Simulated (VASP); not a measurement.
# H13ClO6: single point with r2SCAN

System: H13ClO6.

```
O H Cl
1.0
     6.13579    0.00000    0.00000
     0.00000    6.13579    0.00000
     0.00000    0.00000    6.13579
O H Cl
6 13 1
Direct
  0.44368 0.56485 0.88013
  0.62724 0.32248 0.59259
  0.47295 0.88877 0.64505
  0.74807 0.79856 0.29535
  0.87488 0.98440 0.90862
  0.47999 0.17686 0.21124
  0.43778 0.70509 0.77633
  0.49001 0.43592 0.77979
  0.77892 0.35288 0.62941
  0.61260 0.30219 0.42994
  0.52383 0.02174 0.70855
  0.55553 0.84969 0.50735
  0.80239 0.89196 0.17287
  0.80329 0.65706 0.24711
  0.92735 0.12264 0.94640
  0.92971 0.94278 0.76722
  0.48577 0.01917 0.19999
  0.34023 0.24096 0.21026
  0.29018 0.53364 0.94214
  0.04114 0.41284 0.09099
```

* Program: VASP 6.6.1
* Task: single point
* Functional: r2SCAN
* Potentials or basis: VASP PAW PBE potentials, release 64 (O, H, Cl)
* Cutoff: 520 eV
* k mesh: 1 × 1 × 1
* Occupations: fermi-dirac, width 0.05 eV
* Spin: no spin polarisation

```yaml
Pressure: -0.8 GPa
Largest_force: 2.246 eV/Å
```

Forces on the atoms (eV/Å):
```
O   -0.910 -0.813 -0.683
O    0.668  0.103 -0.411
O   -0.479 -1.397 -1.223
O    0.228  0.430 -0.665
O   -0.914 -1.934 -0.569
O    2.178 -0.245  0.059
H    0.504  0.125  0.226
H   -0.086  1.120  0.459
H   -0.461 -0.091 -0.239
H   -0.187 -0.273  0.883
H    0.610  0.426 -0.141
H   -0.164  0.657  1.102
H   -0.351 -0.608  0.625
H   -0.101  0.046  0.166
H    0.923  2.018  0.349
H    0.050  0.052  0.215
H   -0.510  0.384  0.086
H   -1.678 -0.022 -0.249
H    0.650 -0.154 -0.015
Cl   0.028  0.176  0.024
```

Stress tensor (GPa, compression positive):
```
-0.28  0.84  1.27
 0.84  0.84 -0.67
 1.27 -0.67 -2.88
```

Levels at points of the mesh, in eV from the Fermi level:
| k point | band 24 | band 25 | band 26 | band 27 | band 28 | band 29 | band 30 | band 31 | band 32 | band 33 |
| --- | --- | --- | --- | --- | --- | --- | --- | --- | --- | --- |
| (0.00, 0.00, 0.00) | -2.10 | -1.94 | -1.54 | -1.38 | -1.28 | 3.80 | 6.69 | 7.37 | 8.03 | 8.23 |

Run time: 100 s on 1 thread of Intel(R) Xeon(R) Platinum 8488C (Sapphire Rapids) (shared host), peak memory 0.33 GiB.

Caveat: the k points lie up to 1.02 Å⁻¹ apart, too coarse for converged energies, forces and pressures; the PAW data sets were made with another functional, which shifts forces and pressure a little.
